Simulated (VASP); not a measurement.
Here is a VASP 6.6.1 calculation.

File INCAR:

```
SYSTEM = SrMn2As2
PREC = Accurate ; ENCUT = 520
EDIFF = 1E-6 ; ISMEAR = 0
SIGMA = 0.05 ; LREAL = .False.
LASPH = .True. ; NELM = 150
ALGO = Fast ; ISIF = 2
LWAVE = .False. ; LCHARG = .False.
ISPIN = 2 ; MAGMOM = 0 2.91 -2.91 0 0
LORBIT = 11 ; LMAXMIX = 4
NBANDS = 35
```

KPOINTS

```
Automatic mesh
0
Gamma
  12 12 6
  0 0 0
```

POSCAR

```
SrMn2As2
1.0
    3.9351791537      0.0000000000      0.0000000000
   -1.9675895768      3.4079651155      0.0000000000
    0.0000000000      0.0000000000      7.0359378686
Sr Mn As
1 2 2
Direct
    0.0000000000      0.0000000000      0.0000051224
    0.6666666667      0.3333333333      0.3936730241
    0.3333333333      0.6666666667      0.6063243384
    0.6666666667      0.3333333333      0.7195870298
    0.3333333333      0.6666666667      0.2804104852
```

Potentials or basis: VASP PAW LDA potentials, release 64 (Sr_sv, Mn_pv, As).

Run with:

```console
$ cat potpaw_LDA.64/Sr_sv/POTCAR potpaw_LDA.64/Mn_pv/POTCAR potpaw_LDA.64/As/POTCAR > POTCAR
$ mpirun -np 1 vasp_std > vasp.out
```

Task: What does it give for the band gap on the k mesh?

Result: Zero (filled and empty bands overlap).

Task: Estimate the net moment.

Result: 0.00 μB per cell.

Task: Predict the site moments.

Result: Sr -0.00; Mn +2.56, -2.56; As +0.02, -0.02 μB.

Task: Predict the largest force.

Result: 0.121 eV/Å.

Forces in eV/Å, atoms in the order of the input:
```
Sr   0.000  0.000  0.000
Mn   0.000  0.000  0.069
Mn   0.000  0.000 -0.069
As   0.000  0.000 -0.121
As   0.000  0.000  0.121
```

Caveat: the antiferromagnetic order is the one typed at the start, and another may lie lower.

The LDA single point behind this (5 atoms in its input) took 24 min of wall time on one MPI rank of AMD EPYC (Zen 3). The host was shared with other jobs.
